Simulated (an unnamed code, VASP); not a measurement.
Mg3Sb2 in VASP and in the unnamed code

```
CELL_PARAMETERS angstrom
4.67187 0.00000 0.00000
-2.33593 4.04595 0.00000
0.00000 0.00000 7.38608
ATOMIC_POSITIONS crystal
Sb 0.66667 0.33333 0.76500
Sb 0.33333 0.66667 0.23500
Mg 0.00000 0.00000 0.00000
Mg 0.66667 0.33333 0.37000
Mg 0.33333 0.66667 0.63000
```

Change from the starting cell: volume scaled by 1.06.

Alike in both runs: task single point; functional PBEsol; k mesh 7 × 7 × 4; occupations fermi-dirac, width 0.05 eV; no spin polarisation.

|  | VASP | unnamed code |
| --- | --- | --- |
| version | VASP 6.6.1 | unnamed code |
| potentials or method | VASP PAW PBE potentials, release 64 (Sb, Mg), cutoff 600 eV | all-electron LAPW, scalar-relativistic |

VASP gave:

* gap on the k mesh at the Fermi level (eV): 0.27
* least direct gap on the mesh (eV): 0.81
* pressure (GPa): -2.7
* traceless stress, the component that is largest in VASP (GPa): 0.43
* rms of the force components (eV/Å): 0.115

Estimate the unnamed code's values.

gap on the k mesh at the Fermi level (eV): 0.28; least direct gap on the mesh (eV): 0.81; pressure (GPa): -2.8; traceless stress, the component that is largest in VASP (GPa): 0.43; rms of the force components (eV/Å): 0.109.

VASP's potentials were made for PBE, not for PBEsol. Atom by atom the forces differ by 0.007 eV/Å (rms over components). The unnamed code ran all-electron here, and VASP with PAW potentials.

Neither program's run includes spin-orbit coupling.

Cost of the runs:

|  | VASP | unnamed code |
| --- | --- | --- |
| wall time | not given | 7.5 s |
| run on | 1 core | 4 threads |
| processor | Intel Xeon Platinum 8175M (Skylake/Cascade Lake) | Arm Neoverse V1 |
| launch command | `mpirun -np 1 vasp_std > vasp.out` | `dft run input.yaml --threads 4 --pin off --max-ram 12288MiB --backend cpu --events-out ev --progress --plain --runs-dir out` |

Each run was timed once on a shared host, so it is rough. A time includes anything else that the run computed. The unnamed code was a development build.
